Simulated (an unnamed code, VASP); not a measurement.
Two plane-wave programs on KBr

POSCAR

```
KBr
1.0
    0.0000000000      3.6882992699      3.6882992699
    3.6882992699      0.0000000000      3.6882992699
    3.6882992699      3.6882992699      0.0000000000
K Br
1 1
Direct
    0.0000000000      0.0000000000      0.0000000000
    0.2500000000      0.2500000000      0.2500000000
```

Contents of INCAR.step1:

```
SYSTEM = KBr
  PREC = Accurate
  ENCUT = 520
  ISMEAR = 0
  SIGMA = 0.01
  LREAL = .False.
  LASPH = .True.
  NELM = 100
  NBANDS = 15
  GGA = PE
  ALGO = Normal
  EDIFF = 1E-4
  LWAVE = .True.
  LCHARG = .False.
```

INCAR.step2

```
SYSTEM = KBr
  PREC = Accurate
  ENCUT = 520
  EDIFF = 1E-6
  ISMEAR = 0
  SIGMA = 0.01
  LREAL = .False.
  LASPH = .True.
  NELM = 100
  ALGO = Normal
  ISIF = 2
  LWAVE = .False.
  LCHARG = .False.
  METAGGA = R2SCAN
  LMIXTAU = .True.
  NBANDS = 15
  ISTART = 1
```

KPOINTS

```
regular mesh
0
Gamma
  6 6 6
  0 0 0
```

Input for the unnamed code:

```yaml
crystal:
  lattice:
    - [0.0, 3.6882992699, 3.6882992699]
    - [3.6882992699, 0.0, 3.6882992699]
    - [3.6882992699, 3.6882992699, 0.0]
  atoms:
    - { symbol: K, position: [0.0, 0.0, 0.0] }
    - { symbol: Br, position: [0.25, 0.25, 0.25] }
kpoints:
  mp_grid: { grid: [6, 6, 6] }
hamiltonian:
  xc: r2scan
scf:
  occupations: { method: fixed }
output:
  optics: { e_range: [0, 19], de: 0.05, sigma: 0.1 }
```

Alike in both runs: task single point; functional r2SCAN; k mesh 6 × 6 × 6; no spin polarisation.

|  | VASP | unnamed code |
| --- | --- | --- |
| version | VASP 6.6.1 | unnamed code |
| potentials or method | VASP PAW PBE potentials, release 64 (K_sv, Br) | plane waves, PAW |
| plane-wave cutoff (eV) | 520 | 500 |
| occupations | gaussian, width 0.01 eV | fixed |
| valence electrons in the cell | 16 | 16 |

|  | VASP | unnamed code | unnamed code less VASP |
| --- | --- | --- | --- |
| gap on the k mesh at the Fermi level (eV) | 4.84 | 4.84 | 0.000 |

VASP's potentials were made for PBE, not for r2SCAN.

Run times:

|  | unnamed code | VASP |
| --- | --- | --- |
| wall time | 7.9 s | not given |
| run on | 4 threads | 1 core |
| processor | Intel Xeon at 2.6 GHz (Ice Lake) | Intel Xeon Platinum 8488C (Sapphire Rapids) |
| launch command | `dft run input.yaml --threads 4 --pin off --max-ram 3686MiB --backend cpu --events-out ev --progress --plain --runs-dir out` | `mpirun -np 1 vasp_std > vasp.out` |

Each run was timed once on a host shared with other jobs, which can slow it. A run may also have computed things that aren't shown. The unnamed code was a development build.
